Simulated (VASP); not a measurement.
Here is a VASP 6.6.1 calculation.

File INCAR:

```
SYSTEM = B3C
PREC = Accurate
ENCUT = 600
EDIFF = 1E-7
ISMEAR = 0
SIGMA = 0.2
LREAL = .FALSE.
LASPH = .TRUE.
NELM = 120
ALGO = Normal
ISIF = 3
LWAVE = .FALSE.
LCHARG = .FALSE.
GGA = PE
IBRION = 2
NSW = 36
EDIFFG = -0.08
GGA_COMPAT = .FALSE.
NELMIN = 4
```

File KPOINTS:

```
regular mesh
0
G
  6 6 6
  0 0 0
```

The input POSCAR:

```
B3C
1.0
   -2.2162223600      2.2162223600      2.2162223600
    2.2162223600     -2.2162223600      2.2162223600
    2.2162223600      2.2162223600     -2.2162223600
B C
3 1
Direct
    0.0000000000      0.5000000000      0.5000000000
    0.5000000000      0.0000000000      0.5000000000
    0.5000000000      0.5000000000      0.0000000000
    0.0000000000      0.0000000000      0.0000000000
```

Potentials or basis: VASP PAW PBE potentials, release 64 (B, C).

Run with:

```sh
$ cat potpaw_PBE.64/B/POTCAR potpaw_PBE.64/C/POTCAR > POTCAR
$ mpirun -np 1 vasp_std > vasp.out
```

Question: Predict the space group after relaxing (to 0.1 Å).

Answer: Im-3m (No. 229).

Question: Estimate the band gap on the k mesh.

Answer: Zero (an odd number of electrons rules out a gap without spin polarisation).

Question: What does it give for the relaxed volume?

Answer: 6.29 Å³/atom.

Question: Estimate the relaxed cell.

Answer: a = 3.197 Å, b = 3.197 Å, c = 3.197 Å, α = 109.47°, β = 109.47°, γ = 109.47°.

Final structure:
```yaml
crystal:
  lattice:
    - [-1.84598, 1.84598, 1.84598]
    - [1.84598, -1.84598, 1.84598]
    - [1.84598, 1.84598, -1.84598]
  atoms:
    - { symbol: B, position: [0.00000, 0.50000, 0.50000] }
    - { symbol: B, position: [0.50000, 0.00000, 0.50000] }
    - { symbol: B, position: [0.50000, 0.50000, 0.00000] }
    - { symbol: C, position: [0.00000, 0.00000, 0.00000] }
```

Caveat: the volume moved by over 15 % at a fixed basis, so the end points are rough; an odd number of electrons without spin polarisation forces a metal; a magnetic or distorted state may lie lower.

Timing: the PBE cell relaxation behind this (4 atoms in its input) took 20 s (wall time) on one MPI rank of Intel Xeon 8481C. The host was shared with other jobs, which can slow a run.
